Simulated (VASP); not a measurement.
# Cu (Fm-3m) in VASP: further runs

Cu is run at these levels: LDA; tasks: single point.

All numbers are computed with VASP 6.6.1; they aren't measurements. Logs are shortened: lines on timing, memory, paths and dates and some standing lists are left out, and cuts for length are marked.

## 1. The cell of the first run

It takes space group Fm-3m (No. 225, cubic). The conventional cell has a = 3.577 Å, b = 3.577 Å, c = 3.577 Å, α = 90.00°, β = 90.00°, γ = 90.00°. Within 3.3 Å of Cu (site symmetry m-3m) lie 12 Cu at 2.53 Å.

## 2. Single point, LDA

The input, INCAR:

```
SYSTEM = Cu
  PREC = Accurate
  ENCUT = 600
  EDIFF = 1E-6
  ISMEAR = 0
  SIGMA = 0.1
  LREAL = .False.
  LASPH = .True.
  NELM = 120
  ALGO = Normal
  ISIF = 2
  LWAVE = .False.
  LCHARG = .True.
  GGA = CA
  LELF = .True.
  LVHAR = .True.
  NBANDS = 12
  GGA_COMPAT = .False.
```

The input, KPOINTS:

```
regular mesh
0
Gamma
  8 8 8
  0 0 0
```

The input, POSCAR:

```
Cu
1.0
    0.0000000000      1.7887153400      1.7887153400
    1.7887153400      0.0000000000      1.7887153400
    1.7887153400      1.7887153400      0.0000000000
Cu
1
Direct
    0.0000000000      0.0000000000      0.0000000000
```

Potentials or basis: VASP PAW LDA potentials, release 64 (Cu).

The run is started by

```
$ cat potpaw_LDA.64/Cu/POTCAR > POTCAR
$ mpirun -np 1 vasp_std > vasp.out
```

OUTCAR:

```text
SYSTEM = Cu
   PREC = Accurate
   ENCUT = 600
   EDIFF = 1E-6
   ISMEAR = 0
   LREAL = .False.
   LASPH = .True.
   NELM = 120
   ISIF = 2
   GGA = CA

 ion  position               nearest neighbor table
   1  0.000  0.000  0.000-

  LATTYP: Found a face centered cubic cell.
 ALAT       =     3.5774306800

  Lattice vectors:

 A1 = (   0.0000000000,   1.7887153400,   1.7887153400)
 A2 = (   1.7887153400,   0.0000000000,   1.7887153400)
 A3 = (   1.7887153400,   1.7887153400,   0.0000000000)

Analysis of symmetry for initial positions (statically):
=====================================================================
 Subroutine PRICEL returns:
 Original cell was already a primitive cell.

 Routine SETGRP: Setting up the symmetry group for a
 face centered cubic supercell.

 Subroutine GETGRP returns: Found 48 space group operations
 (whereof 48 operations were pure point group operations)
 out of a pool of 48 trial point group operations.

The static configuration has the point symmetry O_h .

Analysis of symmetry for dynamics (positions and initial velocities):
=====================================================================
 Subroutine PRICEL returns:
 Original cell was already a primitive cell.

 Routine SETGRP: Setting up the symmetry group for a
 face centered cubic supercell.

 Subroutine GETGRP returns: Found 48 space group operations
 (whereof 48 operations were pure point group operations)
 out of a pool of 48 trial point group operations.

The dynamic configuration has the point symmetry O_h .

 Subroutine INISYM returns: Found 48 space group operations
 (whereof 48 operations are pure point group operations),
 and found     1 'primitive' translations

----------------------------------------------------------------------------------------

                                     Primitive cell

  volume of cell :      11.4460

  direct lattice vectors                    reciprocal lattice vectors
     0.000000000  1.788715340  1.788715340    -0.279530224  0.279530224  0.279530224
     1.788715340  0.000000000  1.788715340     0.279530224 -0.279530224  0.279530224
     1.788715340  1.788715340  0.000000000     0.279530224  0.279530224 -0.279530224

  length of vectors
     2.529625493  2.529625493  2.529625493     0.484160551  0.484160551  0.484160551

  position of ions in fractional coordinates (direct lattice)
     0.000000000  0.000000000  0.000000000

  ion indices of the primitive-cell ions
   primitive index   ion index
                 1           1

----------------------------------------------------------------------------------------

 KPOINTS: regular mesh

Automatic generation of k-mesh.
 Grid dimensions read from file:
 generate k-points for:    8    8    8

 Generating k-lattice:

  Cartesian coordinates                     Fractional coordinates (reciprocal lattice)
    -0.034941278  0.034941278  0.034941278     0.125000000  0.000000000  0.000000000
     0.034941278 -0.034941278  0.034941278     0.000000000  0.125000000  0.000000000
     0.034941278  0.034941278 -0.034941278     0.000000000  0.000000000  0.125000000

  Length of vectors
     0.060520069  0.060520069  0.060520069

  Shift w.r.t. Gamma in fractional coordinates (k-lattice)
     0.000000000  0.000000000  0.000000000

 Subroutine IBZKPT returns following result:
 ===========================================

 Found     29 irreducible k-points:

 Following reciprocal coordinates:
            Coordinates               Weight
  0.000000  0.000000  0.000000      1.000000
  0.125000  0.000000  0.000000      8.000000
  0.250000  0.000000  0.000000      8.000000
  0.375000  0.000000  0.000000      8.000000
  0.500000  0.000000  0.000000      4.000000
  0.125000  0.125000  0.000000      6.000000
[... 16 lines left out ...]
  0.500000  0.250000  0.125000     48.000000
 -0.375000  0.250000  0.125000     24.000000
 [... further k-points ...]
   k-points           NKPTS =     29   k-points in BZ     NKDIM =     29   number of bands    NBANDS=     12
   number of dos      NEDOS =    301   number of ions     NIONS =      1
   total plane-waves  NPLWV =   8000
   dimension x,y,z NGX =    20 NGY =   20 NGZ =   20
   dimension x,y,z NGXF=    40 NGYF=   40 NGZF=   40
   ions per type =               1
   NGX,Y,Z   is equivalent  to a cutoff of  13.14, 13.14, 13.14 a.u.
   NGXF,Y,Z  is equivalent  to a cutoff of  26.29, 26.29, 26.29 a.u.
 SYSTEM =  Cu
   PREC   = accura    normal or accurate (medium, high low for compatibility)
   ISTART =      0    job   : 0-new  1-cont  2-samecut
   ICHARG =      2    charge: 1-file 2-atom 10-const
   ISPIN  =      1    spin polarized calculation?
   LNONCOLLINEAR =      F non collinear calculations
   LSORBIT =      F    spin-orbit coupling
   LASPH  =      T    aspherical Exc in radial PAW
   ENCUT  =  600.0 eV  44.10 Ry    6.64 a.u.   5.05  5.05  5.05*2*pi/ulx,y,z
   NELM   =    120;   NELMIN=  2; NELMDL= -5     # of ELM steps
   EDIFF  = 0.1E-05   stopping-criterion for ELM
   LREAL  =      F    real-space projection
   EDIFFG = 0.1E-04   stopping-criterion for IOM
   NSW    =      0    number of steps for IOM
   IBRION =     -1    ionic relax: 0-MD 1-quasi-New 2-CG
   NFREE  =      0    steps in history (QN), initial steepest desc. (CG)
   ISIF   =      2    stress and relaxation
   ISYM   =      2    0-nonsym 1-usesym 2-fastsym
   POTIM  = 0.5000    time-step for ionic-motion
   TEBEG  =    0.0;   TEEND  =   0.0 temperature during run
   PSTRESS=    0.0 pullay stress
   NELECT =      11.0000    total number of electrons
   NUPDOWN=      -1.0000    fix difference up-down
   EMIN   =  10.00;   EMAX   =-10.00  energy-range for DOS
   EFERMI =   0.00;   METHOD = LEGACY
   ISMEAR =     0;   SIGMA  =   0.10  broadening in eV -4-tet -1-fermi 0-gaus
   EFERMI_NEDOS =   21; number of points for ismear=-14 and -15
   IALGO  =     38    algorithm
   IMIX   =      4    mixing-type and parameters
     AMIX     =   0.40;   BMIX     =  1.00
     AMIX_MAG =   1.60;   BMIX_MAG =  1.00
  volume/ion in A,a.u.               =      11.45        77.24
  Fermi-wavevector in a.u.,A,eV,Ry     =   1.615553  3.052952 35.511354  2.610011
  Thomas-Fermi vector in A             =   2.710282
   LORBIT       =      0    0 simple, 1 ext, 2 COOP (PROOUT), +10 PAW based schemes
   GGA     = CA    functional components
   LHFCALC =     F    Hartree Fock is set to
   AEXX    =    0.0000 exact exchange contribution
   IVDW    =     0    specifies the selected vdW correction
   LEPSILON=     F    determine dielectric tensor
   LRPA    =     F    only Hartree local field effects (RPA)
 non-spin polarized calculation
 Gauss-broadening in eV      SIGMA  =   0.10
  energy-cutoff  :      600.00
  volume of cell :       11.45
 maximum number of plane-waves:       392
   NGX = 11   NGY = 11   NGZ = 11

 number of electron      11.0000012 magnetization

 Free energy of the ion-electron system (eV)
  ---------------------------------------------------
  ext. energy  EPLUGINS =         0.00000000
  ---------------------------------------------------
  free energy    TOTEN  =        -4.66342444 eV

  energy without entropy =       -4.66028726  energy(sigma->0) =       -4.66185585

 E-fermi :   7.6689     XC(G=0): -13.2855

 val. band max:        7.5948504963   @ k =   0.5000   0.2500   0.1250
 cond. band min:       7.8581723766   @ k =   0.5000   0.1250   0.0000
 fundamental gap:      0.2633218803
 Fermi energy:         7.6688761716

 k-point     1 :       0.0000    0.0000    0.0000
  band No.  band energies     occupation
      1      -1.8512      2.00000
      2       4.5792      2.00000
      3       4.5792      2.00000
      4       4.5792      2.00000
      5       5.4593      2.00000
      6       5.4593      2.00000
      7      30.6694      0.00000
      8      33.3825      0.00000
      9      33.3825      0.00000
     10      33.3825      0.00000
     11      35.9465      0.00000
     12      35.9465      0.00000

 k-point     2 :       0.1250    0.0000    0.0000
  band No.  band energies     occupation
      1      -1.2756      2.00000
      2       4.4638      2.00000
      3       4.6780      2.00000
      4       4.6780      2.00000
      5       5.4283      2.00000
      6       5.4283      2.00000
      7      26.8841      0.00000
      8      31.3365      0.00000
      9      32.1805      0.00000
     10      32.1805      0.00000
     11      37.8454      0.00000
     12      37.8461      0.00000

 k-point     3 :       0.2500    0.0000    0.0000
  band No.  band energies     occupation
      1       0.3108      2.00000
      2       4.3161      2.00000
      3       4.7467      2.00000
      4       4.7467      2.00000
      5       5.5439      2.00000
      6       5.5439      2.00000
      7      20.4362      0.00000
      8      30.5945      0.00000
      9      30.9476      0.00000
     10      30.9476      0.00000
     11      36.7008      0.00000
     12      36.7008      0.00000
[... 286 lines left out ...]
 k-point    23 :       0.5000    0.2500    0.1250
  band No.  band energies     occupation
      1       2.9415      2.00000
      2       3.9746      2.00000
      3       4.2960      2.00000
      4       5.1643      2.00000
      5       5.8102      2.00000
      6       7.5949      1.70485
      7      15.9100      0.00000
      8      21.4543      0.00000
      9      24.4225      0.00000
     10      32.0213      0.00000
     11      35.6299      0.00000
     12      39.5047      0.00000

 k-point    24 :      -0.3750    0.2500    0.1250
  band No.  band energies     occupation
      1       3.2395      2.00000
      2       3.9701      2.00000
      3       4.5148      2.00000
      4       5.0569      2.00000
      5       5.9961      2.00000
      6       9.8848      0.00000
      7      12.1163      0.00000
      8      22.1927      0.00000
      9      22.5817      0.00000
     10      31.7087      0.00000
     11      35.5306      0.00000
     12      43.0381      0.00000

 [... further k-points ...]
[... 5 lines left out ...]
  --------------------------------------------------------------------------------------
  -------------------------------------------------------------------------------------
  Total       -0.4676895     -0.4676895     -0.4676895      0.0000000      0.0000000      0.0000000
  in kB      -65.4658058    -65.4658058    -65.4658058      0.0000000      0.0000000      0.0000000
  external PRESSURE =     -65.4658058 kB  Pullay stress =       0.0000000 kB

 VOLUME and BASIS-vectors are now :
 -----------------------------------------------------------------------------
  energy-cutoff  :      600.00
  volume of cell :       11.45
      direct lattice vectors                 reciprocal lattice vectors
     0.000000000  1.788715340  1.788715340    -0.279530224  0.279530224  0.279530224
     1.788715340  0.000000000  1.788715340     0.279530224 -0.279530224  0.279530224
     1.788715340  1.788715340  0.000000000     0.279530224  0.279530224 -0.279530224

 POSITION                                       TOTAL-FORCE (eV/Angst)
 -----------------------------------------------------------------------------------
      0.00000      0.00000      0.00000         0.000000      0.000000      0.000000
 -----------------------------------------------------------------------------------
    total drift:                                0.000000      0.000000      0.000000

  FREE ENERGIE OF THE ION-ELECTRON SYSTEM (eV)
  ---------------------------------------------------
  free  energy   TOTEN  =        -4.6634244413 eV

  energy  without entropy=       -4.6602872641  energy(sigma->0) =       -4.66185585
```

Wall time 4.2 s (1 thread of Intel Xeon 8481C, shared host); peak memory 0.12 GiB.

What came out:

* Free energy: -4.6634 eV
* Pressure: -6.5 GPa
* Band gap on the k mesh: zero (an odd number of electrons rules out a gap without spin polarisation)

Levels at points of the mesh, in eV from the Fermi level:
| k point | band 2 | band 3 | band 4 | band 5 | band 6 | band 7 | band 8 | band 9 | band 10 | band 11 |
| --- | --- | --- | --- | --- | --- | --- | --- | --- | --- | --- |
| (0.00, 0.00, 0.00) | -3.09 | -3.09 | -3.09 | -2.21 | -2.21 | 23.00 | 25.71 | 25.71 | 25.71 | 28.28 |
| (0.50, 0.00, 0.00) | -3.12 | -3.12 | -1.61 | -1.61 | -1.00 | 3.96 | 21.50 | 22.47 | 22.47 | 25.61 |
| (0.50, 0.50, 0.00) | -4.55 | -1.63 | -1.46 | -1.46 | 1.53 | 7.41 | 13.32 | 13.32 | 18.04 | 20.85 |

Caveat: the k points lie up to 0.38 Å⁻¹ apart, too coarse for converged energies and pressures of a metal.

## 3. Single point, LDA

This run uses another cell than the first one, of 10.89 Å³/atom.

INCAR: that of step 2 with these lines changed.

```diff
@@ -12,6 +12,3 @@
   LWAVE = .False.
-  LCHARG = .True.
-  GGA = CA
-  LELF = .True.
-  LVHAR = .True.
+  LCHARG = .False.
   NBANDS = 12
```

The input, KPOINTS:

```
regular mesh
0
Gamma
  20 20 20
  0 0 0
```

The input, POSCAR:

```
Cu
1.0
    0.0000000000      1.7591171166      1.7591171166
    1.7591171166      0.0000000000      1.7591171166
    1.7591171166      1.7591171166      0.0000000000
Cu
1
Direct
    0.0000000000      0.0000000000      0.0000000000
```

Potentials or basis: VASP PAW LDA potentials, release 64 (Cu).

The run is started by

```
$ cat potpaw_LDA.64/Cu/POTCAR > POTCAR
$ mpirun -np 1 vasp_std > vasp.out
```

Wall time 22 s (1 thread of Intel Xeon 8481C, shared host); peak memory 0.15 GiB.

It converged, with:

| Item | Value |
| --- | --- |
| Free energy | -4.7091 eV |
| Pressure | 0.9 GPa |
| Band gap on the k mesh | zero (an odd number of electrons rules out a gap without spin polarisation) |

Levels at points of the mesh, in eV from the Fermi level:
| k point | band 4 | band 5 | band 6 | band 7 | band 8 | band 9 |
| --- | --- | --- | --- | --- | --- | --- |
| (0.00, 0.00, 0.00) | -3.31 | -2.36 | -2.36 | 23.35 | 26.47 | 26.47 |
| (0.50, 0.00, 0.00) | -1.71 | -1.71 | -1.20 | 4.18 | 21.83 | 23.23 |
| (0.50, 0.50, 0.00) | -1.56 | -1.56 | 1.45 | 7.73 | 13.67 | 13.67 |

The gap in the log of VASP goes by the Fermi energy; the results here count the filled bands.